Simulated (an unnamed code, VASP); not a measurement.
## Ta4H3 in VASP and in the unnamed code

```
Ta H
1.0
     5.24982    0.00000    0.00000
    -2.62491    4.54648    0.00000
     0.00000    0.00000    4.91175
Ta H
4 3
Cartesian
  2.6249 0.0000 0.0000
  -1.3125 2.2732 0.0000
  1.3125 2.2732 0.0000
  0.0000 0.0000 2.4559
  0.0000 0.0000 0.8319
  0.0000 0.0000 4.0799
  0.0000 0.0000 0.0000
```

Alike in both runs: functional PBE; k mesh 4 × 4 × 3; occupations gaussian, width 0.2 eV; no spin polarisation.

The unnamed code relaxed the structure, and its values are those at the end. VASP's run is a single point on that final structure, the one shown.

|  | VASP | unnamed code |
| --- | --- | --- |
| version | VASP 6.6.1 | unnamed code |
| potentials or method | VASP PAW PBE potentials, release 64 (Ta_pv, H) | scalar-relativistic, plane waves, PAW |
| plane-wave cutoff (eV) | 500 | 420 |
| valence electrons in the cell | 47 | 55 |

The unnamed code gave:

```
gap on the k mesh at the Fermi level (eV) : none
pressure (GPa)                            : 0.2
rms of the force components (eV/Å)        : 0.002
```

Task: What did VASP give for the same quantities?

Result: gap on the k mesh at the Fermi level (eV): none; pressure (GPa): 0.2; rms of the force components (eV/Å): 0.008.

A gap of «none» marks a metal or a gap that the smearing closes. With one functional, cell and mesh, what is left measures potentials, basis and numerics. VASP's potentials hold 47 valence electrons a cell and the unnamed code's 55, so a difference there can come from the potentials and not from the codes.

The k mesh is coarse, so the values compare programs but aren't converged. Neither program's run includes spin-orbit coupling.

How long it took:

- unnamed code: 18 s of wall time on 1 thread of an Intel Xeon Platinum 8488C (Sapphire Rapids), started by `dft run input.yaml --threads 1 --pin off --max-ram 2560MiB --backend cpu --events-out ev --progress --plain --runs-dir out`.

Each run was timed once on a host shared with other jobs, which can slow it. The unnamed code's time covers its whole relaxation, of 10 steps. The unnamed code was a development build.
